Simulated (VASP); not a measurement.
Here is a VASP 6.6.1 calculation.

Contents of INCAR:

```
PREC = Accurate ; ENCUT = 500
EDIFF = 1E-6 ; ISMEAR = -1
SIGMA = 0.08 ; LREAL = False
LASPH = True ; NELM = 120
ALGO = Normal ; ISIF = 2
LWAVE = False ; LCHARG = True
LELF = True ; LVHAR = True
NBANDS = 17 ; GGA_COMPAT = False
```

KPOINTS

```
regular mesh
0
Gamma
  11 11 11
```

POSCAR

```
SnTe
1.0
    0.0000000000      3.1565000000      3.1565000000
    3.1565000000      0.0000000000      3.1565000000
    3.1565000000      3.1565000000      0.0000000000
Sn Te
1 1
Direct
    0.0000000000      0.0000000000      0.0000000000
    0.5000000000      0.5000000000      0.5000000000
```

Potentials or basis: VASP PAW LDA potentials, release 64 (Sn_d, Te).

The run is started by

```console
$ cat potpaw_LDA.64/Sn_d/POTCAR potpaw_LDA.64/Te/POTCAR > POTCAR
$ mpirun -np 1 vasp_std > vasp.out
```

(1) What does it give for the pressure?

Results:

(1) -1.7 GPa.

Run time: the LDA single point behind this (2 atoms in its input) took 51 s (wall time) on one MPI rank of Intel Xeon 8481C. The host was shared with other jobs.
